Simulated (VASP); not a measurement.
# Ga2AsP in VASP: single point with PBE

Aim: the single point of Ga2AsP with PBE.

Program: VASP 6.6.1. These are calculated values, not measurements. Logs are shortened: lines on timing, memory, paths and dates and some standing lists are left out, and cuts for length are marked.

**1. The cell of the first run**

The cell holds a slab with vacuum, 8 atoms: a = 3.930 Å, b = 3.930 Å, c = 25.476 Å, α = 90.00°, β = 90.00°, γ = 120.00°.

**2. Single point, PBE**

INCAR

```
SYSTEM = Ga2AsP
PREC = Accurate ; ENCUT = 400
EDIFF = 1E-6 ; ISMEAR = -1
SIGMA = 0.05 ; LREAL = .False.
LASPH = .True. ; NELM = 120
ALGO = Normal ; ISIF = 2
LWAVE = .False. ; LCHARG = .False.
LDIPOL = .True. ; IDIPOL = 3
DIPOL = 0.5 0.5 0.501 ; GGA = PE
NBANDS = 46 ; GGA_COMPAT = .False.
NELMDL = -8
```

KPOINTS

```
regular mesh
0
Gamma
  8 8 1
  0 0 0
```

POSCAR

```
Ga2AsP
1.0
    3.9302188760      0.0000000000      0.0000000000
   -1.9651094381      3.4036693891      0.0000000000
    0.0000000000      0.0000000000     25.4756316078
Ga As P
4 2 2
Direct
    0.3333333333      0.6666666667      0.2943989816
    0.6666666667      0.3333333333      0.4240776737
    0.0000000000      0.0000000000      0.5462971473
    0.3333333333      0.6666666667      0.6759758394
    0.6666666667      0.3333333333      0.3278189939
    0.3333333333      0.6666666667      0.5797171596
    0.0000000000      0.0000000000      0.4537028527
    0.6666666667      0.3333333333      0.7056010184
```

Potentials or basis: VASP PAW PBE potentials, release 64 (Ga_d, As, P).

Command:

```
> cat potpaw_PBE.64/Ga_d/POTCAR potpaw_PBE.64/As/POTCAR potpaw_PBE.64/P/POTCAR > POTCAR
> mpirun -np 1 vasp_std > vasp.out
```

OUTCAR:

```text
SYSTEM = Ga2AsP
   PREC = Accurate
   ENCUT = 400
   EDIFF = 1E-6
   ISMEAR = -1
   LREAL = .False.
   LASPH = .True.
   NELM = 120
   ISIF = 2
   GGA = PE
   NELMDL = -8

 ion  position               nearest neighbor table
   1  0.333  0.667  0.294-   5 2.42   5 2.42   5 2.42
   2  0.667  0.333  0.424-   7 2.39   7 2.39   7 2.39   5 2.45
   3  0.000  0.000  0.546-   7 2.36   6 2.42   6 2.42   6 2.42
   4  0.333  0.667  0.676-   8 2.39   8 2.39   8 2.39   6 2.45
   5  0.667  0.333  0.328-   1 2.42   1 2.42   1 2.42   2 2.45
   6  0.333  0.667  0.580-   3 2.42   3 2.42   3 2.42   4 2.45
   7  0.000  0.000  0.454-   3 2.36   2 2.39   2 2.39   2 2.39
   8  0.667  0.333  0.706-   4 2.39   4 2.39   4 2.39

  LATTYP: Found a hexagonal cell.
 ALAT       =     3.9302188760
 C/A-ratio  =     6.4819880041

  Lattice vectors:

 A1 = (   3.9302188760,   0.0000000000,   0.0000000000)
 A2 = (  -1.9651094381,   3.4036693891,   0.0000000000)
 A3 = (   0.0000000000,   0.0000000000,  25.4756316078)

Analysis of symmetry for initial positions (statically):
=====================================================================
 Subroutine PRICEL returns:
 Original cell was already a primitive cell.

 Routine SETGRP: Setting up the symmetry group for a
 hexagonal supercell.

 Subroutine GETGRP returns: Found  6 space group operations
 (whereof  6 operations were pure point group operations)
 out of a pool of 24 trial point group operations.

The static configuration has the point symmetry C_3v.

Analysis of symmetry for dynamics (positions and initial velocities):
=====================================================================
 Subroutine PRICEL returns:
 Original cell was already a primitive cell.

 Routine SETGRP: Setting up the symmetry group for a
 hexagonal supercell.

 Subroutine GETGRP returns: Found  6 space group operations
 (whereof  6 operations were pure point group operations)
 out of a pool of 24 trial point group operations.

The dynamic configuration has the point symmetry C_3v.

 Subroutine INISYM returns: Found  6 space group operations
 (whereof  6 operations are pure point group operations),
 and found     1 'primitive' translations

----------------------------------------------------------------------------------------

                                     Primitive cell

  volume of cell :     340.7917

  direct lattice vectors                    reciprocal lattice vectors
     3.930218876  0.000000000  0.000000000     0.254438756  0.146900284  0.000000000
    -1.965109438  3.403669389  0.000000000     0.000000000  0.293800568  0.000000000
     0.000000000  0.000000000 25.475631608     0.000000000  0.000000000  0.039253198

  length of vectors
     3.930218876  3.930218876 25.475631608     0.293800568  0.293800568  0.039253198

  position of ions in fractional coordinates (direct lattice)
     0.333333333  0.666666667  0.294398982
     0.666666667  0.333333333  0.424077674
     0.000000000  0.000000000  0.546297147
     0.333333333  0.666666667  0.675975839
     0.666666667  0.333333333  0.327818994
     0.333333333  0.666666667  0.579717160
     0.000000000  0.000000000  0.453702853
     0.666666667  0.333333333  0.705601018

  ion indices of the primitive-cell ions
   primitive index   ion index
                 1           1
                 2           2
                 3           3
                 4           4
                 5           5
                 6           6
                 7           7
                 8           8

----------------------------------------------------------------------------------------

 KPOINTS: regular mesh

Automatic generation of k-mesh.
 Grid dimensions read from file:
 generate k-points for:    8    8    1

 Generating k-lattice:

  Cartesian coordinates                     Fractional coordinates (reciprocal lattice)
     0.031804844  0.018362536  0.000000000     0.125000000  0.000000000  0.000000000
     0.000000000  0.036725071  0.000000000     0.000000000  0.125000000  0.000000000
     0.000000000  0.000000000  0.039253198     0.000000000  0.000000000  1.000000000

  Length of vectors
     0.036725071  0.036725071  0.039253198

  Shift w.r.t. Gamma in fractional coordinates (k-lattice)
     0.000000000  0.000000000  0.000000000

 Subroutine IBZKPT returns following result:
 ===========================================

 Found     10 irreducible k-points:

 Following reciprocal coordinates:
            Coordinates               Weight
  0.000000  0.000000  0.000000      1.000000
  0.125000  0.000000  0.000000      6.000000
  0.250000  0.000000  0.000000      6.000000
  0.375000  0.000000  0.000000      6.000000
  0.500000  0.000000  0.000000      3.000000
  0.125000  0.125000  0.000000      6.000000
  0.250000  0.125000  0.000000     12.000000
  0.375000  0.125000  0.000000     12.000000
  0.250000  0.250000  0.000000      6.000000
  0.375000  0.250000  0.000000      6.000000
   k-points           NKPTS =     10   k-points in BZ     NKDIM =     10   number of bands    NBANDS=     46
   number of dos      NEDOS =    301   number of ions     NIONS =      8
   total plane-waves  NPLWV = 131712
   dimension x,y,z NGX =    28 NGY =   28 NGZ =  168
   dimension x,y,z NGXF=    56 NGYF=   56 NGZF=  336
   ions per type =               4   2   2
   NGX,Y,Z   is equivalent  to a cutoff of  11.84, 11.84, 10.96 a.u.
   NGXF,Y,Z  is equivalent  to a cutoff of  23.69, 23.69, 21.93 a.u.
 SYSTEM =  Ga2AsP
   PREC   = accura    normal or accurate (medium, high low for compatibility)
   ISTART =      0    job   : 0-new  1-cont  2-samecut
   ICHARG =      2    charge: 1-file 2-atom 10-const
   ISPIN  =      1    spin polarized calculation?
   LNONCOLLINEAR =      F non collinear calculations
   LSORBIT =      F    spin-orbit coupling
   LASPH  =      T    aspherical Exc in radial PAW
   ENCUT  =  400.0 eV  29.40 Ry    5.42 a.u.   6.41  6.41 41.54*2*pi/ulx,y,z
   NELM   =    120;   NELMIN=  2; NELMDL= -8     # of ELM steps
   EDIFF  = 0.1E-05   stopping-criterion for ELM
   LREAL  =      F    real-space projection
   EDIFFG = 0.1E-04   stopping-criterion for IOM
   NSW    =      0    number of steps for IOM
   IBRION =     -1    ionic relax: 0-MD 1-quasi-New 2-CG
   NFREE  =      0    steps in history (QN), initial steepest desc. (CG)
   ISIF   =      2    stress and relaxation
   ISYM   =      2    0-nonsym 1-usesym 2-fastsym
   POTIM  = 0.5000    time-step for ionic-motion
   TEBEG  =    0.0;   TEEND  =   0.0 temperature during run
   PSTRESS=    0.0 pullay stress
   NELECT =      72.0000    total number of electrons
   NUPDOWN=      -1.0000    fix difference up-down
   EMIN   =  10.00;   EMAX   =-10.00  energy-range for DOS
   EFERMI =   0.00;   METHOD = LEGACY
   ISMEAR =    -1;   SIGMA  =   0.05  broadening in eV -4-tet -1-fermi 0-gaus
   EFERMI_NEDOS =   21; number of points for ismear=-14 and -15
   IALGO  =     38    algorithm
   IMIX   =      4    mixing-type and parameters
     AMIX     =   0.40;   BMIX     =  1.00
     AMIX_MAG =   1.60;   BMIX_MAG =  1.00
  volume/ion in A,a.u.               =      42.60       287.47
  Fermi-wavevector in a.u.,A,eV,Ry     =   0.975040  1.842559 12.935112  0.950704
  Thomas-Fermi vector in A             =   2.105548
   LORBIT       =      0    0 simple, 1 ext, 2 COOP (PROOUT), +10 PAW based schemes
   GGA     = PE    functional components
   LHFCALC =     F    Hartree Fock is set to
   AEXX    =    0.0000 exact exchange contribution
   IVDW    =     0    specifies the selected vdW correction
   LEPSILON=     F    determine dielectric tensor
   LRPA    =     F    only Hartree local field effects (RPA)
 non-spin polarized calculation
  energy-cutoff  :      400.00
  volume of cell :      340.79
 maximum number of plane-waves:      6239
 NGX is ok and might be reduce to    28
   NGX = 13   NGY = 13   NGZ = 83

 number of electron      72.0000021 magnetization

 dipolmoment           0.000000      0.000000      0.166469 electrons x Angstroem

 Free energy of the ion-electron system (eV)
  ---------------------------------------------------
  ext. energy  EPLUGINS =         0.00000000
  ---------------------------------------------------
  free energy    TOTEN  =       -32.39374100 eV

  energy without entropy =      -32.33561566  energy(sigma->0) =      -32.36467833

 E-fermi :  -0.1966     XC(G=0):  -5.4722

 val. band max:       -0.2113757303   @ k =   0.1250   0.0000   0.0000
 cond. band min:      -0.1800535471   @ k =   0.3750   0.1250   0.0000
 fundamental gap:      0.0313221832
 Fermi energy:        -0.1965576385

 k-point     1 :       0.0000    0.0000    0.0000
  band No.  band energies     occupation
      1     -15.5665      2.00000
      2     -15.4981      2.00000
      3     -15.4685      2.00000
      4     -15.4685      2.00000
      5     -15.4532      2.00000
      6     -15.4532      2.00000
[... 38 lines left out ...]
     45       3.9722      0.00000
     46       3.9722      0.00000

 k-point     2 :       0.1250    0.0000    0.0000
  band No.  band energies     occupation
      1     -15.5687      2.00000
      2     -15.5013      2.00000
      3     -15.4711      2.00000
      4     -15.4665      2.00000
      5     -15.4557      2.00000
      6     -15.4506      2.00000
[... 38 lines left out ...]
     45       3.8575      0.00000
     46       4.0841      0.00000

 k-point     3 :       0.2500    0.0000    0.0000
  band No.  band energies     occupation
      1     -15.5779      2.00000
      2     -15.5146      2.00000
      3     -15.4727      2.00000
      4     -15.4630      2.00000
      5     -15.4553      2.00000
      6     -15.4454      2.00000
[... 38 lines left out ...]
     45       4.4239      0.00000
     46       4.8582      0.00000

 k-point     4 :       0.3750    0.0000    0.0000
  band No.  band energies     occupation
      1     -15.5914      2.00000
      2     -15.5298      2.00000
      3     -15.4727      2.00000
      4     -15.4611      2.00000
      5     -15.4499      2.00000
      6     -15.4419      2.00000
[... 38 lines left out ...]
     45       4.6445      0.00000
     46       4.8460      0.00000

 k-point     5 :       0.5000    0.0000    0.0000
  band No.  band energies     occupation
      1     -15.5978      2.00000
      2     -15.5362      2.00000
      3     -15.4722      2.00000
      4     -15.4607      2.00000
      5     -15.4476      2.00000
      6     -15.4409      2.00000
[... 38 lines left out ...]
     45       4.5593      0.00000
     46       5.1634      0.00000

 k-point     6 :       0.1250    0.1250    0.0000
  band No.  band energies     occupation
      1     -15.5743      2.00000
      2     -15.5100      2.00000
      3     -15.4721      2.00000
      4     -15.4640      2.00000
      5     -15.4558      2.00000
      6     -15.4478      2.00000
[... 38 lines left out ...]
     45       4.1327      0.00000
     46       4.2489      0.00000

 k-point     7 :       0.2500    0.1250    0.0000
  band No.  band energies     occupation
      1     -15.5856      2.00000
      2     -15.5238      2.00000
      3     -15.4716      2.00000
      4     -15.4615      2.00000
      5     -15.4521      2.00000
      6     -15.4452      2.00000
[... 38 lines left out ...]
     45       4.6488      0.00000
     46       4.8794      0.00000

 k-point     8 :       0.3750    0.1250    0.0000
  band No.  band energies     occupation
      1     -15.5953      2.00000
      2     -15.5336      2.00000
      3     -15.4707      2.00000
      4     -15.4609      2.00000
      5     -15.4473      2.00000
      6     -15.4444      2.00000
[... 38 lines left out ...]
     45       4.5718      0.00000
     46       5.1016      0.00000

 k-point     9 :       0.2500    0.2500    0.0000
  band No.  band energies     occupation
      1     -15.5929      2.00000
      2     -15.5311      2.00000
      3     -15.4684      2.00000
      4     -15.4601      2.00000
      5     -15.4523      2.00000
      6     -15.4442      2.00000
[... 38 lines left out ...]
     45       5.0550      0.00000
     46       5.2750      0.00000

 k-point    10 :       0.3750    0.2500    0.0000
  band No.  band energies     occupation
      1     -15.5958      2.00000
      2     -15.5337      2.00000
      3     -15.4669      2.00000
      4     -15.4601      2.00000
      5     -15.4530      2.00000
      6     -15.4427      2.00000
[... 38 lines left out ...]
     45       5.3296      0.00000
     46       5.3653      0.00000

------------------------ aborting loop because EDIFF is reached ----------------------------------------

 vacuum level on the upper side and lower side of the slab       (xc-potential included)         0.934        -1.248

  FORCE on cell =-STRESS in cart. coord.  units (eV):
  Direction    XX          YY          ZZ          XY          YZ          ZX
  --------------------------------------------------------------------------------------
  -------------------------------------------------------------------------------------
  Total        1.8616655      1.8616655      4.0735868     -0.0000000      0.0000000     -0.0000000
  in kB        8.7523197      8.7523197     19.1513104     -0.0000000      0.0000000     -0.0000000
  external PRESSURE =      12.2186500 kB  Pullay stress =       0.0000000 kB

 VOLUME and BASIS-vectors are now :
 -----------------------------------------------------------------------------
  energy-cutoff  :      400.00
  volume of cell :      340.79
      direct lattice vectors                 reciprocal lattice vectors
     3.930218876  0.000000000  0.000000000     0.254438756  0.146900284  0.000000000
    -1.965109438  3.403669389  0.000000000     0.000000000  0.293800568  0.000000000
     0.000000000  0.000000000 25.475631608     0.000000000  0.000000000  0.039253198

 POSITION                                       TOTAL-FORCE (eV/Angst)
 -----------------------------------------------------------------------------------
     -0.00000      2.26911      7.50000         0.000000      0.000000     -0.008144
      1.96511      1.13456     10.80365         0.000000     -0.000000      0.553990
      0.00000      0.00000     13.91726        -0.000000      0.000000      0.214370
     -0.00000      2.26911     17.22091         0.000000      0.000000      0.815309
      1.96511      1.13456      8.35140         0.000000      0.000000     -0.622320
     -0.00000      2.26911     14.76866         0.000000      0.000000     -0.368425
      0.00000      0.00000     11.55837        -0.000000      0.000000     -0.388627
      1.96511      1.13456     17.97563        -0.000000      0.000000     -0.196151
 -----------------------------------------------------------------------------------
    total drift:                               -0.000001      0.000001     -0.001008

  FREE ENERGIE OF THE ION-ELECTRON SYSTEM (eV)
  ---------------------------------------------------
  free  energy   TOTEN  =       -32.3937410016 eV

  energy  without entropy=      -32.3356156596  energy(sigma->0) =      -32.36467833

 vacuum level on the upper side and lower side of the slab         5.664         3.426
```

Wall time 7.4 min (1 thread of Intel Xeon 8481C, shared host); peak memory 0.39 GiB.

What came out:

- Free energy: -32.3937 eV
- Largest force: 0.815 eV/Å
- Band gap on the k mesh: zero (bands 36 and 37 overlap by 0.20 eV)

Forces in eV/Å, atoms in the order of the input:
```
Ga   0.000  0.000 -0.008
Ga   0.000  0.000  0.554
Ga   0.000  0.000  0.214
Ga   0.000  0.000  0.815
As   0.000  0.000 -0.622
As   0.000  0.000 -0.368
P    0.000  0.000 -0.389
P    0.000  0.000 -0.196
```

The gap in the log of VASP goes by the Fermi energy; the results here count the filled bands.